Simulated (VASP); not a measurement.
# In (I4/mmm) in VASP: single point with r2SCAN

Aim: the single point of In with r2SCAN.

Everything below comes from runs of VASP 6.6.1. Logs are shortened: lines on timing, memory, paths and dates and some standing lists are left out, and cuts for length are marked.

**1. The cell of the first run**

The typed cell holds 1 atom: a = 3.338 Å, b = 3.338 Å, c = 3.338 Å, α = 119.95°, β = 119.95°, γ = 90.08°.

This isn't the form of In at room conditions, which is tetragonal.

**2. Single point, r2SCAN**

POSCAR

```
In
1.0
   -1.6703700690      1.6703700690      2.3587619083
    1.6703700690     -1.6703700690      2.3587619083
    1.6703700690      1.6703700690     -2.3587619083
In
1
Direct
    0.0000000000      0.0000000000      0.0000000000
```

INCAR.step1

```
ALGO = Normal ; EDIFF = 1E-4
ENCUT = 520 ; GGA = PE
ISMEAR = 0 ; LASPH = T
LCHARG = F ; LREAL = F
LWAVE = T ; NBANDS = 12
NELM = 100 ; PREC = Accurate
SIGMA = 0.1
```

INCAR.step2

```
ALGO = Normal ; EDIFF = 1E-7
ENCUT = 520 ; ISIF = 2
ISMEAR = 0 ; ISTART = 1
LASPH = T ; LCHARG = F
LMIXTAU = T ; LREAL = F
LWAVE = F ; METAGGA = R2SCAN
NBANDS = 12 ; NELM = 100
PREC = Accurate ; SIGMA = 0.1
```

KPOINTS

```
k-points
0
Gamma
  18 18 18
```

Potentials or basis: VASP PAW PBE potentials, release 64 (In_d).

Started as:

```sh
> cat potpaw_PBE.64/In_d/POTCAR > POTCAR
> cp INCAR.step1 INCAR
> mpirun -np 1 vasp_std > vasp.out
> cp INCAR.step2 INCAR
> mpirun -np 1 vasp_std > vasp.out
```

OUTCAR:

```text
EDIFF = 1E-7
   ENCUT = 520
   ISIF = 2
   ISMEAR = 0
   ISTART = 1
   LASPH = T
   LREAL = F
   METAGGA = R2SCAN
   NELM = 100
   PREC = Accurate

 ion  position               nearest neighbor table
   1  0.000  0.000  0.000-

  LATTYP: Found a body centered tetragonal cell.
 ALAT       =     3.3407401380
 C/A-ratio  =     1.4121193573

  Lattice vectors:

 A1 = (  -1.6703700690,   1.6703700690,   2.3587619083)
 A2 = (   1.6703700690,  -1.6703700690,   2.3587619083)
 A3 = (   1.6703700690,   1.6703700690,  -2.3587619083)

Analysis of symmetry for initial positions (statically):
=====================================================================
 Subroutine PRICEL returns:
 Original cell was already a primitive cell.

 Routine SETGRP: Setting up the symmetry group for a
 body centered tetragonal supercell.

 Subroutine GETGRP returns: Found 16 space group operations
 (whereof 16 operations were pure point group operations)
 out of a pool of 16 trial point group operations.

The static configuration has the point symmetry D_4h.

Analysis of symmetry for dynamics (positions and initial velocities):
=====================================================================
 Subroutine PRICEL returns:
 Original cell was already a primitive cell.

 Routine SETGRP: Setting up the symmetry group for a
 body centered tetragonal supercell.

 Subroutine GETGRP returns: Found 16 space group operations
 (whereof 16 operations were pure point group operations)
 out of a pool of 16 trial point group operations.

The dynamic configuration has the point symmetry D_4h.

 Subroutine INISYM returns: Found 16 space group operations
 (whereof 16 operations are pure point group operations),
 and found     1 'primitive' translations

----------------------------------------------------------------------------------------

                                     Primitive cell

  volume of cell :      26.3251

  direct lattice vectors                    reciprocal lattice vectors
    -1.670370069  1.670370069  2.358761908     0.000000000  0.299334866  0.211975612
     1.670370069 -1.670370069  2.358761908     0.299334866  0.000000000  0.211975612
     1.670370069  1.670370069 -2.358761908     0.299334866  0.299334866  0.000000000

  length of vectors
     3.338267526  3.338267526  3.338267526     0.366790161  0.366790161  0.423323427

  position of ions in fractional coordinates (direct lattice)
     0.000000000  0.000000000  0.000000000

  ion indices of the primitive-cell ions
   primitive index   ion index
                 1           1

----------------------------------------------------------------------------------------

 KPOINTS: k-points

Automatic generation of k-mesh.
 Grid dimensions read from file:
 generate k-points for:   18   18   18

 Generating k-lattice:

  Cartesian coordinates                     Fractional coordinates (reciprocal lattice)
     0.000000000  0.016629715  0.011776423     0.055555556 -0.000000000  0.000000000
     0.016629715  0.000000000  0.011776423    -0.000000000  0.055555556  0.000000000
     0.016629715  0.016629715  0.000000000     0.000000000  0.000000000  0.055555556

  Length of vectors
     0.020377231  0.020377231  0.023517968

  Shift w.r.t. Gamma in fractional coordinates (k-lattice)
     0.000000000  0.000000000  0.000000000

 Subroutine IBZKPT returns following result:
 ===========================================

 Found    480 irreducible k-points:

 Following reciprocal coordinates:
            Coordinates               Weight
  0.000000  0.000000  0.000000      1.000000
  0.055556  0.000000 -0.000000      8.000000
  0.111111  0.000000 -0.000000      8.000000
  0.166667  0.000000  0.000000      8.000000
  0.222222 -0.000000  0.000000      8.000000
  0.277778  0.000000  0.000000      8.000000
[... 16 lines left out ...]
 -0.277778  0.055556  0.000000     16.000000
 -0.222222  0.055556  0.000000     16.000000
 [... further k-points ...]
   k-points           NKPTS =    480   k-points in BZ     NKDIM =    480   number of bands    NBANDS=     12
   number of dos      NEDOS =    301   number of ions     NIONS =      1
   total plane-waves  NPLWV =  21952
   dimension x,y,z NGX =    28 NGY =   28 NGZ =   28
   dimension x,y,z NGXF=    56 NGYF=   56 NGZF=   56
   ions per type =               1
   NGX,Y,Z   is equivalent  to a cutoff of  13.94, 13.94, 13.94 a.u.
   NGXF,Y,Z  is equivalent  to a cutoff of  27.89, 27.89, 27.89 a.u.
 SYSTEM =  unknown system
   PREC   = accura    normal or accurate (medium, high low for compatibility)
   ISTART =      1    job   : 0-new  1-cont  2-samecut
   ICHARG =      0    charge: 1-file 2-atom 10-const
   ISPIN  =      1    spin polarized calculation?
   LNONCOLLINEAR =      F non collinear calculations
   LSORBIT =      F    spin-orbit coupling
   LASPH  =      T    aspherical Exc in radial PAW
   ENCUT  =  520.0 eV  38.22 Ry    6.18 a.u.   6.21  6.21  6.21*2*pi/ulx,y,z
   NELM   =    100;   NELMIN=  2; NELMDL=  0     # of ELM steps
   EDIFF  = 0.1E-06   stopping-criterion for ELM
   LREAL  =      F    real-space projection
   EDIFFG = 0.1E-05   stopping-criterion for IOM
   NSW    =      0    number of steps for IOM
   IBRION =     -1    ionic relax: 0-MD 1-quasi-New 2-CG
   NFREE  =      0    steps in history (QN), initial steepest desc. (CG)
   ISIF   =      2    stress and relaxation
   ISYM   =      2    0-nonsym 1-usesym 2-fastsym
   POTIM  = 0.5000    time-step for ionic-motion
   TEBEG  =    0.0;   TEEND  =   0.0 temperature during run
   PSTRESS=    0.0 pullay stress
   NELECT =      13.0000    total number of electrons
   NUPDOWN=      -1.0000    fix difference up-down
   EMIN   =  10.00;   EMAX   =-10.00  energy-range for DOS
   EFERMI =   0.00;   METHOD = LEGACY
   ISMEAR =     0;   SIGMA  =   0.10  broadening in eV -4-tet -1-fermi 0-gaus
   EFERMI_NEDOS =   21; number of points for ismear=-14 and -15
   IALGO  =     38    algorithm
   IMIX   =      4    mixing-type and parameters
     AMIX     =   0.40;   BMIX     =  1.00
     AMIX_MAG =   1.60;   BMIX_MAG =  1.00
  volume/ion in A,a.u.               =      26.33       177.65
  Fermi-wavevector in a.u.,A,eV,Ry     =   1.293996  2.445297 22.781928  1.674424
  Thomas-Fermi vector in A             =   2.425606
   LORBIT       =      0    0 simple, 1 ext, 2 COOP (PROOUT), +10 PAW based schemes
   METAGGA = R2SCAN    functional components
   LHFCALC =     F    Hartree Fock is set to
   AEXX    =    0.0000 exact exchange contribution
   IVDW    =     0    specifies the selected vdW correction
   LEPSILON=     F    determine dielectric tensor
   LRPA    =     F    only Hartree local field effects (RPA)
 non-spin polarized calculation
 Gauss-broadening in eV      SIGMA  =   0.10
  energy-cutoff  :      520.00
  volume of cell :       26.33
 maximum number of plane-waves:       725
 NGX is ok and might be reduce to    28
   NGX = 13   NGY = 13   NGZ = 13

 number of electron      13.0000004 magnetization

 Free energy of the ion-electron system (eV)
  ---------------------------------------------------
  ext. energy  EPLUGINS =         0.00000000
  ---------------------------------------------------
  free energy    TOTEN  =       -22.57469295 eV

  energy without entropy =      -22.57250893  energy(sigma->0) =      -22.57360094

 E-fermi :   7.4496     XC(G=0): -11.0438

 val. band max:        7.4465554058   @ k =  -0.3333  -0.4444   0.2222
 cond. band min:       7.4504732625   @ k =  -0.3889  -0.4444   0.2222
 fundamental gap:      0.0039178566
 Fermi energy:         7.4496248727

 k-point     1 :       0.0000    0.0000    0.0000
  band No.  band energies     occupation
      1      -7.8068      2.00000
      2      -7.8068      2.00000
      3      -7.8048      2.00000
      4      -7.6302      2.00000
      5      -7.6279      2.00000
      6      -2.5779      2.00000
      7      18.5597      0.00000
      8      18.5647      0.00000
      9      18.5647      0.00000
     10      19.5312      0.00000
     11      21.9416      0.00000
     12      21.9445      0.00000

 k-point     2 :       0.0556    0.0000   -0.0000
  band No.  band energies     occupation
      1      -7.8072      2.00000
      2      -7.8011      2.00000
      3      -7.7997      2.00000
      4      -7.6309      2.00000
      5      -7.6287      2.00000
      6      -2.5071      2.00000
      7      17.5685      0.00000
      8      18.4185      0.00000
      9      18.4198      0.00000
     10      19.3720      0.00000
     11      22.1798      0.00000
     12      22.1814      0.00000

 k-point     3 :       0.1111    0.0000   -0.0000
  band No.  band energies     occupation
      1      -7.8106      2.00000
      2      -7.7864      2.00000
      3      -7.7851      2.00000
      4      -7.6312      2.00000
      5      -7.6291      2.00000
      6      -2.2937      2.00000
      7      15.6584      0.00000
      8      18.0755      0.00000
      9      18.0786      0.00000
     10      19.3030      0.00000
     11      22.7964      0.00000
     12      22.7976      0.00000

 k-point     4 :       0.1667    0.0000    0.0000
  band No.  band energies     occupation
      1      -7.8173      2.00000
      2      -7.7704      2.00000
      3      -7.7690      2.00000
      4      -7.6250      2.00000
      5      -7.6233      2.00000
      6      -1.9349      2.00000
      7      13.6408      0.00000
      8      17.6676      0.00000
      9      17.6757      0.00000
     10      19.2567      0.00000
     11      23.3263      0.00000
     12      23.3713      0.00000

 k-point     5 :       0.2222   -0.0000    0.0000
  band No.  band energies     occupation
      1      -7.8278      2.00000
      2      -7.7630      2.00000
      3      -7.7614      2.00000
      4      -7.6046      2.00000
      5      -7.6036      2.00000
      6      -1.4279      2.00000
      7      11.6681      0.00000
      8      17.2720      0.00000
      9      17.2854      0.00000
     10      19.2097      0.00000
     11      22.5892      0.00000
     12      22.6209      0.00000
[... 228 lines left out ...]
      1      -7.8617      2.00000
      2      -7.7864      2.00000
      3      -7.7716      2.00000
      4      -7.5318      2.00000
      5      -7.4931      2.00000
      6       0.7164      2.00000
      7       6.9596      2.00000
      8      15.8143      0.00000
      9      16.3131      0.00000
     10      18.5478      0.00000
     11      21.2527      0.00000
     12      21.7039      0.00000

 k-point    22 :      -0.3333    0.0556    0.0000
  band No.  band energies     occupation
      1      -7.8506      2.00000
      2      -7.7741      2.00000
      3      -7.7606      2.00000
      4      -7.5709      2.00000
      5      -7.5249      2.00000
      6      -0.1865      2.00000
      7       8.6481      0.00000
      8      15.9221      0.00000
      9      16.7062      0.00000
     10      18.8441      0.00000
     11      21.1789      0.00000
     12      22.3011      0.00000

 k-point    23 :      -0.2778    0.0556    0.0000
  band No.  band energies     occupation
      1      -7.8394      2.00000
      2      -7.7627      2.00000
      3      -7.7522      2.00000
      4      -7.6092      2.00000
      5      -7.5608      2.00000
      6      -0.9430      2.00000
      7      10.4571      0.00000
      8      16.1443      0.00000
      9      17.0924      0.00000
     10      19.2559      0.00000
     11      21.1936      0.00000
     12      22.9965      0.00000

 k-point    24 :      -0.2222    0.0556    0.0000
  band No.  band energies     occupation
      1      -7.8302      2.00000
      2      -7.7588      2.00000
      3      -7.7518      2.00000
      4      -7.6371      2.00000
      5      -7.5919      2.00000
      6      -1.5500      2.00000
      7      12.3697      0.00000
      8      16.4727      0.00000
      9      17.4628      0.00000
     10      19.5861      0.00000
     11      21.4039      0.00000
     12      23.0315      0.00000

 [... further k-points ...]

------------------------ aborting loop because EDIFF is reached ----------------------------------------

  FORCE on cell =-STRESS in cart. coord.  units (eV):
  Direction    XX          YY          ZZ          XY          YZ          ZX
  --------------------------------------------------------------------------------------
  -------------------------------------------------------------------------------------
  Total        0.0004488      0.0004488      0.0019901      0.0000000      0.0000000      0.0000000
  in kB        0.0273138      0.0273138      0.1211173      0.0000000      0.0000000      0.0000000
  external PRESSURE =       0.0585816 kB  Pullay stress =       0.0000000 kB

 VOLUME and BASIS-vectors are now :
 -----------------------------------------------------------------------------
  energy-cutoff  :      520.00
  volume of cell :       26.33
      direct lattice vectors                 reciprocal lattice vectors
    -1.670370069  1.670370069  2.358761908     0.000000000  0.299334866  0.211975612
     1.670370069 -1.670370069  2.358761908     0.299334866  0.000000000  0.211975612
     1.670370069  1.670370069 -2.358761908     0.299334866  0.299334866  0.000000000

 POSITION                                       TOTAL-FORCE (eV/Angst)
 -----------------------------------------------------------------------------------
      0.00000      0.00000      0.00000        -0.000000      0.000000      0.000000
 -----------------------------------------------------------------------------------
    total drift:                               -0.000000     -0.000000     -0.000000

  FREE ENERGIE OF THE ION-ELECTRON SYSTEM (eV)
  ---------------------------------------------------
  free  energy   TOTEN  =       -22.5746929487 eV

  energy  without entropy=      -22.5725089309  energy(sigma->0) =      -22.57360094
```

Run time: 13 min. Hardware: 1 thread of Intel Xeon Platinum 8375C at 2.90GHz (Ice Lake), shared host; peak memory 0.28 GiB.

Results:

| Property | Result |
| --- | --- |
| Free energy | -22.5747 eV |
| Pressure | 0.0 GPa |
| Band gap on the k mesh | zero (an odd number of electrons rules out a gap without spin polarisation) |

Levels at points of the mesh, in eV from the Fermi level:
```csv
k point,band 3,band 4,band 5,band 6,band 7,band 8,band 9,band 10
"(0.00, 0.00, 0.00)",-15.25,-15.08,-15.08,-10.03,11.11,11.12,11.12,12.08
"(0.50, 0.00, 0.00)",-15.25,-14.92,-14.92,-4.51,-3.59,8.80,8.83,11.56
"(0.50, 0.50, 0.00)",-14.93,-14.88,-14.87,-2.46,-2.10,4.20,4.21,7.76
"(0.50, 0.50, 0.50)",-14.93,-14.87,-14.87,-2.45,-2.07,4.18,4.18,7.74
```

Caveat: the PAW data sets were made with another functional, which shifts forces and pressure a little; spin-orbit coupling is left out, which moves the levels of the heavy elements.
